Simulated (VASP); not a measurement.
The system is SiB5.

```
Si B
1.0
     3.29748    0.00000    0.00000
     0.00000    3.29748    0.00000
     0.00000    0.00000    5.21172
Si B
1 5
Cartesian
  1.6487 1.6487 2.6059
  1.6487 1.6487 0.0000
  0.0000 0.0000 2.6059
  0.0000 0.0000 1.2679
  0.0000 0.0000 3.9438
  0.0000 0.0000 0.0000
```

The cell was generated, and may not be a known phase.

- Program: VASP 6.6.1
- Task: relaxation of cell and atoms
- Functional: PBE
- Potentials or basis: VASP PAW PBE potentials, release 64 (Si, B)
- Cutoff: 500 eV
- k mesh: 5 × 5 × 3
- Occupations: gaussian, width 0.2 eV
- Spin: no spin polarisation

At the start: pressure 52.9 GPa; volume 9.44 Å³/atom.

**Question.** Where does the relaxation end?

**Answer.** Over 17 steps the energy falls by 1040.6 meV/atom and the volume is 9.53 Å³/atom (+0.9 %); space group P4/mmm (No. 123, to 0.1 Å) before and after.

Step by step:
```csv
step,energy change (eV),largest force (eV/Å),pressure (GPa),volume (Å³)
1,0.0000,5.6090,52.85,56.67
2,-1.6152,0.5775,-23.15,79.54
3,-2.4625,1.7364,-22.40,76.23
4,-3.3288,3.1082,-20.24,73.16
5,-5.0389,7.1220,-3.03,65.24
6,-4.7037,2.7493,-19.01,66.33
7,-5.8808,0.3762,-13.27,65.76
8,-5.8958,0.7897,-12.59,65.71
9,-5.8977,1.0547,-12.16,65.68
10,-6.1564,0.8159,-0.50,59.98
11,-6.1675,0.4236,-2.71,60.86
12,-6.2277,0.0616,-1.11,58.93
13,-6.2405,0.1711,0.22,57.54
14,-6.2409,0.2024,0.36,57.35
15,-6.2410,0.2402,0.50,57.12
16,-6.2429,0.2024,-0.77,57.19
17,-6.2437,0.0462,-0.31,57.16
```

Final structure:
```cif
data_structure
_symmetry_space_group_name_H-M 'P 1'
_symmetry_Int_Tables_number 1
_cell_length_a 3.0303
_cell_length_b 3.0303
_cell_length_c 6.2249
_cell_angle_alpha 90.000
_cell_angle_beta 90.000
_cell_angle_gamma 90.000
_cell_volume 57.16
loop_
_atom_site_label
_atom_site_type_symbol
_atom_site_fract_x
_atom_site_fract_y
_atom_site_fract_z
_atom_site_occupancy
Si1 Si 0.50000 0.50000 0.50000 1
B1 B 0.50000 0.50000 0.00000 1
B2 B 0.00000 0.00000 0.50000 1
B3 B 0.00000 0.00000 0.25076 1
B4 B 0.00000 0.00000 0.74924 1
B5 B 0.00000 0.00000 0.00000 1
```

Caveat: the k points lie up to 0.41 Å⁻¹ apart in the final cell, too coarse for converged energies and pressures of a metal; a cell axis changed by over 15 % at a fixed basis, so the end point is rough; an odd number of electrons without spin polarisation forces a metal; a magnetic or distorted state may lie lower; the relaxation stopped at a loose force limit of 0.08 eV/Å, so its end isn't a converged minimum.

The PBE cell relaxation behind this (6 atoms in its input) took 1.7 min of wall time on one MPI rank of AMD EPYC (Zen 3). Command: `mpirun -np 1 vasp_std > vasp.out`. The host was shared, so the time is rough.
